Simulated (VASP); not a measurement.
Wanted: the native input for a VASP 6.6.1 run.

```yaml
Task: electric field gradients
Functional: r2SCAN
Potentials_or_basis: VASP PAW PBE potentials, release 64 (Ru_sv)
Cutoff: 460 eV
k_mesh: 10 × 10 × 10
Occupations: fermi-dirac, width 0.05 eV
Spin: no spin polarisation
Dipole_correction: no
Further_INCAR_settings: ALGO = Normal; EDIFF = 1e-08; NBANDS = 23
```

Crystal: Ru.

```xyz
2
Lattice="0.0000 2.5818 2.5818 2.5818 0.0000 2.5818 2.5818 2.5818 0.0000" Properties=species:S:1:pos:R:3 pbc="T T T"
Ru   -0.5680   -0.7229   -0.7229
Ru    0.5680    0.7229    0.7229
```

This cell differs from its parent crystal: shortest bond scaled by 0.88.

The input as run:

POSCAR

```
Ru
1.0
    0.0000000000      2.5818259214      2.5818259214
    2.5818259214      0.0000000000      2.5818259214
    2.5818259214      2.5818259214      0.0000000000
Ru
2
Direct
   -0.1700000000     -0.1100000000     -0.1100000000
    0.1700000000      0.1100000000      0.1100000000
```

INCAR.step1

```
PREC = Accurate
ENCUT = 460
ISMEAR = -1
SIGMA = 0.05
LREAL = False
LASPH = True
NELM = 120
NBANDS = 23
GGA = PE
ALGO = Normal
EDIFF = 1E-5
LWAVE = True
LCHARG = False
GGA_COMPAT = False
```

INCAR.step2

```
PREC = Accurate
ENCUT = 460
EDIFF = 1E-8
ISMEAR = -1
SIGMA = 0.05
LREAL = False
LASPH = True
NELM = 120
ALGO = Normal
ISIF = 2
LWAVE = False
LCHARG = False
METAGGA = R2SCAN
LMIXTAU = True
LEFG = True
NBANDS = 23
ISTART = 1
GGA_COMPAT = False
```

KPOINTS

```
Automatic mesh
0
Gamma
  10 10 10
```

Potentials or basis: VASP PAW PBE potentials, release 64 (Ru_sv).

Command:

```sh
$ cat potpaw_PBE.64/Ru_sv/POTCAR > POTCAR
$ cp INCAR.step1 INCAR
$ mpirun -np 1 vasp_std > vasp.out
$ cp INCAR.step2 INCAR
$ mpirun -np 1 vasp_std > vasp.out
```

Results of the run:

| Quantity | Value |
| --- | --- |
| Pressure | 43.1 GPa |
| Largest force | 7.253 eV/Å |
| Band gap on the k mesh | zero (bands 16 and 17 overlap by 0.99 eV) |
| Largest electric field gradient by atom | Ru +201.9 V/Å² |

Caveat: the cell differs from its parent crystal (shortest bond scaled by 0.88); atoms lie so close that the PAW spheres overlap strongly, which falsifies energies and pressures; the cell stands under pressure; without QUAD_EFG the Cq values of the log hold for a quadrupole moment of 1 mb, not for the nuclei; the PAW data sets were made with another functional, which shifts forces and pressure a little.

It took 3.3 min on 1 thread of Intel(R) Xeon(R) 6975P-C (Granite Rapids) (shared host), peak memory 0.2 GiB.
